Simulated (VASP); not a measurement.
# Si3N2 (R-3m) in VASP: single point with PBE

Aim: the single point of Si3N2 with PBE.

All numbers are computed with VASP 6.6.1; they aren't measurements. Logs are shortened: lines on timing, memory, paths and dates and some standing lists are left out, and cuts for length are marked.

### 1 The cell of the first run

The structure is trigonal, space group R-3m (No. 166). Conventional cell: a = 2.583 Å, b = 2.583 Å, c = 18.729 Å, α = 90.00°, β = 90.00°, γ = 120.00°. Si (site symmetry 3m) has 3 N at 1.84 Å within 2.4 Å. Within 2.4 Å of Si (site symmetry -3m) lie 6 N at 1.81 Å. N (site symmetry 3m) has 6 Si at 1.81 to 1.84 Å within 2.4 Å.

### 2 Single point, PBE, collinear spin, ferromagnetic start

INCAR reads:

```
SYSTEM = Si3N2
ALGO = Normal ; EDIFF = 1E-6
ENCUT = 520 ; GGA = PE
ISIF = 2 ; ISMEAR = 0
ISPIN = 2 ; LASPH = .TRUE.
LCHARG = .FALSE. ; LORBIT = 11
LREAL = .FALSE. ; LWAVE = .FALSE.
MAGMOM = 0 0 0 1 1 ; NBANDS = 23
NELM = 150 ; PREC = Accurate
SIGMA = 0.1
```

KPOINTS reads:

```
k-points
0
G
  12 12 12
  0 0 0
```

POSCAR reads:

```
Si3N2
1.0
    1.2915520813      0.7456779418      6.2429938996
   -1.2915520813      0.7456779418      6.2429938996
    0.0000000000     -1.4913558836      6.2429938996
Si N
3 2
Direct
    0.7792855445      0.7792855445      0.7792855445
    0.2207144555      0.2207144555      0.2207144555
    0.0000000000      0.0000000000      0.0000000000
    0.6114926723      0.6114926723      0.6114926723
    0.3885073277      0.3885073277      0.3885073277
```

Potentials or basis: VASP PAW PBE potentials, release 64 (Si, N).

On the command line:

```bash
$ cat potpaw_PBE.64/Si/POTCAR potpaw_PBE.64/N/POTCAR > POTCAR
$ mpirun -np 1 vasp_std > vasp.out
```

OUTCAR:

```text
SYSTEM = Si3N2
   EDIFF = 1E-6
   ENCUT = 520
   GGA = PE
   ISIF = 2
   ISMEAR = 0
   ISPIN = 2
   LASPH = .TRUE.
   LORBIT = 11
   LREAL = .FALSE.
   NELM = 150
   PREC = Accurate

 ion  position               nearest neighbor table
   1  0.779  0.779  0.779-   5 1.84   5 1.84   5 1.84   2 2.51   2 2.51   2 2.51   3 2.58   3 2.58
                             3 2.58
   2  0.221  0.221  0.221-   4 1.84   4 1.84   4 1.84   1 2.51   1 2.51   1 2.51   3 2.58   3 2.58
                             3 2.58
   3  0.000  0.000  0.000-   4 1.81   5 1.81   4 1.81   4 1.81   5 1.81   5 1.81   2 2.58   1 2.58
                             2 2.58   1 2.58   2 2.58   1 2.58
   4  0.611  0.611  0.611-   3 1.81   3 1.81   3 1.81   2 1.84   2 1.84   2 1.84
   5  0.389  0.389  0.389-   3 1.81   3 1.81   3 1.81   1 1.84   1 1.84   1 1.84

  LATTYP: Found a trigonal (rhomboedric) cell.
 ALAT       =     6.4186536908
 COS(alpha) =     0.9190222037

  Lattice vectors:

 A1 = (   1.2915520813,   0.7456779418,   6.2429938996)
 A2 = (  -1.2915520813,   0.7456779418,   6.2429938996)
 A3 = (   0.0000000000,  -1.4913558836,   6.2429938996)

Analysis of symmetry for initial positions (statically):
=====================================================================
 Subroutine PRICEL returns:
 Original cell was already a primitive cell.

 Routine SETGRP: Setting up the symmetry group for a
 trigonal (rhombohedral) supercell.

 Subroutine GETGRP returns: Found 12 space group operations
 (whereof 12 operations were pure point group operations)
 out of a pool of 12 trial point group operations.

The static configuration has the point symmetry D_3d.

Analysis of symmetry for dynamics (positions and initial velocities):
=====================================================================
 Subroutine PRICEL returns:
 Original cell was already a primitive cell.

 Routine SETGRP: Setting up the symmetry group for a
 trigonal (rhombohedral) supercell.

 Subroutine GETGRP returns: Found 12 space group operations
 (whereof 12 operations were pure point group operations)
 out of a pool of 12 trial point group operations.

The dynamic configuration has the point symmetry D_3d.

Analysis of structural, dynamic, and magnetic symmetry:
=====================================================================
 Subroutine PRICEL returns:
 Original cell was already a primitive cell.

 Routine SETGRP: Setting up the symmetry group for a
 trigonal (rhombohedral) supercell.

 Subroutine GETGRP returns: Found 12 space group operations
 (whereof 12 operations were pure point group operations)
 out of a pool of 12 trial point group operations.

The overall configuration has the point symmetry D_3d.

 Subroutine INISYM returns: Found 12 space group operations
 (whereof 12 operations are pure point group operations),
 and found     1 'primitive' translations

----------------------------------------------------------------------------------------

                                     Primitive cell

  volume of cell :      36.0751

  direct lattice vectors                    reciprocal lattice vectors
     1.291552081  0.745677942  6.242993900     0.387131117  0.223510255  0.053393186
    -1.291552081  0.745677942  6.242993900    -0.387131117  0.223510255  0.053393186
     0.000000000 -1.491355884  6.242993900     0.000000000 -0.447020509  0.053393186

  length of vectors
     6.418653691  6.418653691  6.418653691     0.450197921  0.450197921  0.450197921

  position of ions in fractional coordinates (direct lattice)
     0.779285544  0.779285544  0.779285544
     0.220714456  0.220714456  0.220714456
     0.000000000  0.000000000  0.000000000
     0.611492672  0.611492672  0.611492672
     0.388507328  0.388507328  0.388507328

  ion indices of the primitive-cell ions
   primitive index   ion index
                 1           1
                 2           2
                 3           3
                 4           4
                 5           5

----------------------------------------------------------------------------------------

 KPOINTS: k-points

Automatic generation of k-mesh.
 Grid dimensions read from file:
 generate k-points for:   12   12   12

 Generating k-lattice:

  Cartesian coordinates                     Fractional coordinates (reciprocal lattice)
     0.032260926  0.018625855  0.004449432     0.083333333  0.000000000  0.000000000
    -0.032260926  0.018625855  0.004449432     0.000000000  0.083333333  0.000000000
     0.000000000 -0.037251709  0.004449432     0.000000000  0.000000000  0.083333333

  Length of vectors
     0.037516493  0.037516493  0.037516493

  Shift w.r.t. Gamma in fractional coordinates (k-lattice)
     0.000000000  0.000000000  0.000000000

 Subroutine IBZKPT returns following result:
 ===========================================

 Found    189 irreducible k-points:

 Following reciprocal coordinates:
            Coordinates               Weight
  0.000000  0.000000  0.000000      1.000000
  0.083333  0.000000 -0.000000      6.000000
  0.166667 -0.000000 -0.000000      6.000000
  0.250000 -0.000000  0.000000      6.000000
  0.333333 -0.000000 -0.000000      6.000000
  0.416667  0.000000 -0.000000      6.000000
[... 16 lines left out ...]
  0.500000  0.166667 -0.000000     12.000000
 -0.416667  0.166667  0.000000     12.000000
 [... further k-points ...]
   k-points           NKPTS =    189   k-points in BZ     NKDIM =    189   number of bands    NBANDS=     23
   number of dos      NEDOS =    301   number of ions     NIONS =      5
   total plane-waves  NPLWV = 110592
   dimension x,y,z NGX =    48 NGY =   48 NGZ =   48
   dimension x,y,z NGXF=    96 NGYF=   96 NGZF=   96
   ions per type =               3   2
   NGX,Y,Z   is equivalent  to a cutoff of  12.43, 12.43, 12.43 a.u.
   NGXF,Y,Z  is equivalent  to a cutoff of  24.86, 24.86, 24.86 a.u.
 SYSTEM =  Si3N2
   PREC   = accura    normal or accurate (medium, high low for compatibility)
   ISTART =      0    job   : 0-new  1-cont  2-samecut
   ICHARG =      2    charge: 1-file 2-atom 10-const
   ISPIN  =      2    spin polarized calculation?
   LNONCOLLINEAR =      F non collinear calculations
   LSORBIT =      F    spin-orbit coupling
   LASPH  =      T    aspherical Exc in radial PAW
   ENCUT  =  520.0 eV  38.22 Ry    6.18 a.u.  11.93 11.93 11.93*2*pi/ulx,y,z
   NELM   =    150;   NELMIN=  2; NELMDL= -5     # of ELM steps
   EDIFF  = 0.1E-05   stopping-criterion for ELM
   LREAL  =      F    real-space projection
   EDIFFG = 0.1E-04   stopping-criterion for IOM
   NSW    =      0    number of steps for IOM
   IBRION =     -1    ionic relax: 0-MD 1-quasi-New 2-CG
   NFREE  =      0    steps in history (QN), initial steepest desc. (CG)
   ISIF   =      2    stress and relaxation
   ISYM   =      2    0-nonsym 1-usesym 2-fastsym
   POTIM  = 0.5000    time-step for ionic-motion
   TEBEG  =    0.0;   TEEND  =   0.0 temperature during run
   PSTRESS=    0.0 pullay stress
   NELECT =      22.0000    total number of electrons
   NUPDOWN=      -1.0000    fix difference up-down
   EMIN   =  10.00;   EMAX   =-10.00  energy-range for DOS
   EFERMI =   0.00;   METHOD = LEGACY
   ISMEAR =     0;   SIGMA  =   0.10  broadening in eV -4-tet -1-fermi 0-gaus
   EFERMI_NEDOS =   21; number of points for ismear=-14 and -15
   IALGO  =     38    algorithm
   IMIX   =      4    mixing-type and parameters
     AMIX     =   0.40;   BMIX     =  1.00
     AMIX_MAG =   1.60;   BMIX_MAG =  1.00
  volume/ion in A,a.u.               =       7.22        48.69
  Fermi-wavevector in a.u.,A,eV,Ry     =   1.388289  2.623486 26.223145  1.927347
  Thomas-Fermi vector in A             =   2.512429
   LORBIT       =     11    0 simple, 1 ext, 2 COOP (PROOUT), +10 PAW based schemes
   GGA     = PE    functional components
   LHFCALC =     F    Hartree Fock is set to
   AEXX    =    0.0000 exact exchange contribution
   IVDW    =     0    specifies the selected vdW correction
   LEPSILON=     F    determine dielectric tensor
   LRPA    =     F    only Hartree local field effects (RPA)
 spin polarized calculation
 Gauss-broadening in eV      SIGMA  =   0.10
  energy-cutoff  :      520.00
  volume of cell :       36.08
 maximum number of plane-waves:       986
   NGX = 23   NGY = 23   NGZ = 23

 number of electron      21.9999999 magnetization      -0.0019227

 number of electron      21.9999999 magnetization       0.0020623

 Free energy of the ion-electron system (eV)
  ---------------------------------------------------
  ext. energy  EPLUGINS =         0.00000000
  ---------------------------------------------------
  free energy    TOTEN  =       -24.95942150 eV

  energy without entropy =      -24.95194968  energy(sigma->0) =      -24.95568559

 E-fermi :  18.5187     XC(G=0): -13.6016

 val. band max:       18.5113110120   @ k =  -0.0833   0.5000   0.0833
 cond. band min:      18.5247615402   @ k =  -0.4167   0.3333   0.0000
 fundamental gap:      0.0134505282
 Fermi energy:        18.5186635794

 spin component 1

 k-point     1 :       0.0000    0.0000    0.0000
  band No.  band energies     occupation
      1      -8.6089      1.00000
      2      -5.8433      1.00000
      3       0.8979      1.00000
      4       7.3101      1.00000
      5       8.1490      1.00000
      6      10.7478      1.00000
[... 613 lines left out ...]
     22      31.1298      0.00000
     23      32.8738      0.00000

 [... further k-points ...]

 spin component 2

 k-point     1 :       0.0000    0.0000    0.0000
  band No.  band energies     occupation
      1      -8.6082      1.00000
      2      -5.8428      1.00000
      3       0.8984      1.00000
      4       7.3104      1.00000
      5       8.1493      1.00000
      6      10.7479      1.00000
[... 613 lines left out ...]
     22      31.1303      0.00000
     23      32.8747      0.00000

 [... further k-points ...]
[... 5 lines left out ...]
  --------------------------------------------------------------------------------------
  -------------------------------------------------------------------------------------
  Total       21.1180533     21.1180533     38.2809878      0.0000000     -0.0000000      0.0000000
  in kB      937.9011838    937.9011838   1700.1464659      0.0000000     -0.0000000      0.0000000
  external PRESSURE =    1191.9829445 kB  Pullay stress =       0.0000000 kB

 VOLUME and BASIS-vectors are now :
 -----------------------------------------------------------------------------
  energy-cutoff  :      520.00
  volume of cell :       36.08
      direct lattice vectors                 reciprocal lattice vectors
     1.291552081  0.745677942  6.242993900     0.387131117  0.223510255  0.053393186
    -1.291552081  0.745677942  6.242993900    -0.387131117  0.223510255  0.053393186
     0.000000000 -1.491355884  6.242993900     0.000000000 -0.447020509  0.053393186

 POSITION                                       TOTAL-FORCE (eV/Angst)
 -----------------------------------------------------------------------------------
      0.00000      0.00000     14.59522         0.000000     -0.000000      8.506647
      0.00000      0.00000      4.13376         0.000000      0.000000     -8.506647
      0.00000      0.00000      0.00000         0.000000      0.000000      0.000000
      0.00000      0.00000     11.45264         0.000000      0.000000      3.795092
      0.00000      0.00000      7.27635         0.000000     -0.000000     -3.795092
 -----------------------------------------------------------------------------------
    total drift:                                0.000000      0.000000     -0.000000

  FREE ENERGIE OF THE ION-ELECTRON SYSTEM (eV)
  ---------------------------------------------------
  free  energy   TOTEN  =       -24.9594215014 eV

  energy  without entropy=      -24.9519496757  energy(sigma->0) =      -24.95568559

 total charge

# of ion       s       p       d       tot
------------------------------------------
    1        0.785   0.865   0.000   1.650
    2        0.785   0.865   0.000   1.650
    3        0.790   0.961   0.000   1.751
    4        1.268   2.808   0.000   4.076
    5        1.268   2.808   0.000   4.076
--------------------------------------------------
tot          4.896   8.307   0.000  13.203

 magnetization (x)

# of ion       s       p       d       tot
------------------------------------------
    1        0.000   0.000   0.000   0.000
    2        0.000   0.000   0.000   0.000
    3        0.000   0.000   0.000   0.000
    4       -0.000  -0.000   0.000  -0.000
    5       -0.000  -0.000   0.000  -0.000
--------------------------------------------------
tot          0.000  -0.000   0.000   0.000
```

It took 24 min on 1 thread of Oxide Virtual Turin-like, shared host; peak memory 0.49 GiB.

Results:

```yaml
Free_energy: -24.9594 eV
Pressure: 119.2 GPa
Largest_force: 8.507 eV/Å
Band_gap_on_the_k_mesh: zero (filled and empty bands overlap)
Net_moment: 0.00 μB per cell
Valence_electrons_inside_the_program's_atomic_spheres: Si 1.65, 1.75; N 4.08
```

Forces in eV/Å, atoms in the order of the input:
```
Si   0.000  0.000  8.507
Si   0.000  0.000 -8.507
Si   0.000  0.000  0.000
N    0.000  0.000  3.795
N    0.000  0.000 -3.795
```

Stress tensor (GPa, compression positive):
```
 93.79   0.00   0.00
  0.00  93.79   0.00
  0.00   0.00 170.01
```

Caveat: forces of over 1 eV/Å act on the atoms, so gaps and moduli don't describe the material at rest.
